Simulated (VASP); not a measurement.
A run of VASP 6.6.1:

The input INCAR:

```
SYSTEM = H2CO
ALGO     = Normal         ! electronic algorithm
EDIFF    = 1E-6           ! SCF threshold, eV
ENCUT    = 520            ! plane-wave cutoff, eV
GGA      = PE             ! functional
ISIF     = 2              ! what is computed and relaxed
ISMEAR   = -1             ! smearing method
IVDW     = 12             ! dispersion correction
LASPH    = .TRUE.         ! aspherical terms in the spheres
LCHARG   = .FALSE.        ! write CHGCAR
LREAL    = Auto         
LWAVE    = .FALSE.        ! write WAVECAR
NBANDS   = 54             ! bands
NELM     = 60             ! most SCF steps
PREC     = Accurate       ! precision mode
SIGMA    = 0.02           ! smearing width, eV
```

The input KPOINTS:

```
k-points
0
G
  1 1 1
  0 0 0
```

The input POSCAR:

```
H2CO
1.0
    7.1530900000      0.0000000000      0.0000000000
    0.0000000000      7.1530900000      0.0000000000
    0.0000000000      0.0000000000      7.1530900000
O C H
6 6 12
Direct
    0.2092102853      0.5512582674      0.7570993794
    0.2595102257      1.0182452618      0.4529371223
    0.5926809253      0.5581643737      1.1535434337
    0.6575899367      0.4566557949      0.6202913706
    0.9390207589      1.0036082308      0.6434701646
    0.4808411470      0.0498106413      0.9981840016
    0.3014361626      0.6020335268      0.6171878167
    0.1587425854      0.9408521352      0.3409994841
    0.7092319543      0.5659791782      1.0303239579
    0.6448262220      0.2895531861      0.6587642543
    0.9384615600      0.9108650947      0.7856045429
    0.3852740564      0.1883242067      0.9773398629
    0.3941932787      0.7179834170      0.6174534362
    0.3006952240      0.5210615273      0.4825886435
    0.0307978790      0.9966182447      0.2777820494
    0.1804395024      0.7874918392      0.3187293883
    0.6713322494      0.6283158747      0.8891821576
    0.8453689245      0.4944855999      1.0395367596
    0.5489655520      0.2001652433      0.5775545953
    0.7151594626      0.2280832479      0.7781112778
    0.8404200143      0.9570689031      0.8919921321
    1.0258503668      0.7895329151      0.8176326595
    0.4242921591      0.3324157812      0.9922145534
    0.2302221837      0.1691576647      0.9575582021
```

Potentials or basis: VASP PAW PBE potentials, release 64 (O, C, H).

The run is started by

```bash
$ cat potpaw_PBE.64/O/POTCAR potpaw_PBE.64/C/POTCAR potpaw_PBE.64/H/POTCAR > POTCAR
$ mpirun -np 1 vasp_gam > vasp.out
```

Hardware: 1 thread of AMD EPYC 7R43 64-Core Processor (Zen 3), with other jobs on the host.

Task: How long does it take, and how much memory?

Result: Run time: 30 s on 1 thread of AMD EPYC 7R43 64-Core Processor (Zen 3) (shared host), peak memory 0.31 GiB. Counts: scf iterations 16, k points 1.
